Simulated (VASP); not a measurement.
Set up this calculation in VASP 6.6.1, as the native input.

| Quantity | Value |
| --- | --- |
| Task | single point |
| Functional | PBEsol |
| Potentials or basis | VASP PAW PBE potentials, release 64 (Al) |
| Cutoff | 500 eV |
| k mesh | 18 × 18 × 18 |
| Occupations | gaussian, width 0.1 eV |
| Spin | no spin polarisation |
| Dipole correction | no |
| Further INCAR settings | ALGO = Normal; EDIFF = 1e-06; NBANDS = 8 |

The structure of Al lies in POSCAR:

```
Al
1.0
    0.0000000000      2.0073809534      2.0073809534
    2.0073809534      0.0000000000      2.0073809534
    2.0073809534      2.0073809534      0.0000000000
Al
1
Direct
    0.0000000000      0.0000000000      0.0000000000
```

These files were run (other wordings do the same):

INCAR

```
PREC = Accurate
ENCUT = 500
EDIFF = 1E-6
ISMEAR = 0
SIGMA = 0.1
LREAL = False
LASPH = True
NELM = 120
ALGO = Normal
ISIF = 2
LWAVE = False
LCHARG = True
GGA = PS
LELF = True
LVHAR = True
NBANDS = 8
GGA_COMPAT = False
```

KPOINTS

```
regular mesh
0
Gamma
  18 18 18
```

Potentials or basis: VASP PAW PBE potentials, release 64 (Al).

The run is started by

```bash
$ cat potpaw_PBE.64/Al/POTCAR > POTCAR
$ mpirun -np 1 vasp_std > vasp.out
```

It gave:

```
Pressure               : 0.1 GPa
Band gap on the k mesh : zero (an odd number of electrons rules out a gap without spin polarisation)
```

Caveat: the PAW data sets were made with another functional, which shifts forces and pressure a little.

Wall time 15 s on 1 thread of Intel Xeon 8481C, with other jobs on the host, peak memory 0.14 GiB.
